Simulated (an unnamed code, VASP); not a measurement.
# MnS: VASP beside the unnamed code

File INCAR:

```
SYSTEM = MnS
PREC     = Accurate       ! precision mode
ENCUT    = 520            ! plane-wave cutoff, eV
EDIFF    = 1E-6           ! SCF threshold, eV
ISMEAR   = 0              ! smearing method
SIGMA    = 0.05           ! smearing width, eV
LREAL    = .False.        ! projectors in reciprocal space
LASPH    = .True.         ! aspherical terms in the spheres
NELM     = 150            ! most SCF steps
ALGO     = Normal         ! electronic algorithm
ISIF     = 2              ! what is computed and relaxed
LWAVE    = .False.        ! write WAVECAR
LCHARG   = .False.        ! write CHGCAR
ISPIN    = 2              ! spin polarisation
MAGMOM   = 5 0.11         ! initial moments
LORBIT   = 11             ! projections on sites
LMAXMIX  = 4              ! l up to which the mixer works
LDAU     = .True.         ! DFT+U
LDAUTYPE = 2            
LDAUL    = 2 -1           ! shell
LDAUU    = 3.9 0          ! U, eV
LDAUJ    = 0 0          
LDAUPRINT= 1            
GGA      = PE             ! functional
NBANDS   = 20             ! bands
```

The input KPOINTS:

```
regular mesh
0
Gamma
  8 8 8
  0 0 0
```

Contents of POSCAR:

```
MnS
1.0
    0.0000000000      2.6543122982      2.6543122982
    2.6543122982      0.0000000000      2.6543122982
    2.6543122982      2.6543122982      0.0000000000
Mn S
1 1
Direct
    0.0000000000      0.0000000000      0.0000000000
    0.5000000000      0.5000000000      0.5000000000
```

Input for the unnamed code:

```yaml
crystal:
  lattice:
    - [0.0, 2.6543122982, 2.6543122982]
    - [2.6543122982, 0.0, 2.6543122982]
    - [2.6543122982, 2.6543122982, 0.0]
  atoms:
    - { symbol: Mn, position: [0.0, 0.0, 0.0], spin: 4.98 }
    - { symbol: S, position: [0.5, 0.5, 0.5] }
basis:
  ecutwfc: 420
  ecutrho_ratio: 4
kpoints:
  mp_grid: { grid: [8, 8, 8] }
hamiltonian:
  xc: pbe
  hubbard:
    sites:
      - { species: Mn, l: d, u_eff: 3.9, starting_ns: start.occupation_matrices }
    ns_hold: { iters: 6 }
scf:
  occupations: { method: gaussian, width: 0.05 }
  lower_state_search: "off"
output:
  forces: true
  stress: true
  eigenvalues: true
  populations: true
  hubbard: { sites: [{ species: Mn, l: d }] }
magnetization:
  spin_polarized: true
```

Alike in both runs: task single point; functional PBE; k mesh 8 × 8 × 8; occupations gaussian, width 0.05 eV; collinear spin; Hubbard terms Mn d U = 3.9 eV.

|  | VASP | unnamed code |
| --- | --- | --- |
| version | VASP 6.6.1 | unnamed code |
| potentials or method | VASP PAW PBE potentials, release 64 (Mn_pv, S) | scalar-relativistic, plane waves, PAW |
| plane-wave cutoff (eV) | 520 | 420 |
| valence electrons in the cell | 19 | 21 |

The unnamed code gave:

- gap on the k mesh at the Fermi level (eV): 0.91
- least direct gap on the mesh (eV): 2.65
- pressure (GPa): 0.0
- net moment per atom (μB): 2.50
- size of the moment on the site where the two differ most (μB): 4.54

Q: Which values does VASP return?

A: gap on the k mesh at the Fermi level (eV): 0.89; least direct gap on the mesh (eV): 2.70; pressure (GPa): -0.6; net moment per atom (μB): 2.50; size of the moment on the site where the two differ most (μB): 4.61.

Site moments also hang on the region over which each program counts them. The programs project onto different local orbitals, so the same U acts differently, and such runs can settle in different states. VASP's potentials hold 19 valence electrons a cell and the unnamed code's 21, so a difference there can come from the potentials and not from the codes. The unnamed code's warnings: stability check not made.

How long it took:

|  | VASP | unnamed code |
| --- | --- | --- |
| wall time | not given | 2.4 s |
| run on | 1 core | 2 threads |
| processor | Intel Xeon 6975P-C (Granite Rapids) | Arm Neoverse V1 |
| launch command | `mpirun -np 1 vasp_std > vasp.out` | `dft run input.yaml --threads 2 --pin off --max-ram 5120MiB --backend cpu --events-out ev --progress --plain --runs-dir out` |

Each run was timed once on a host shared with other jobs, which can slow it. A run may also have computed things that aren't shown. The unnamed code was a development build. These times show the scale of the cost.
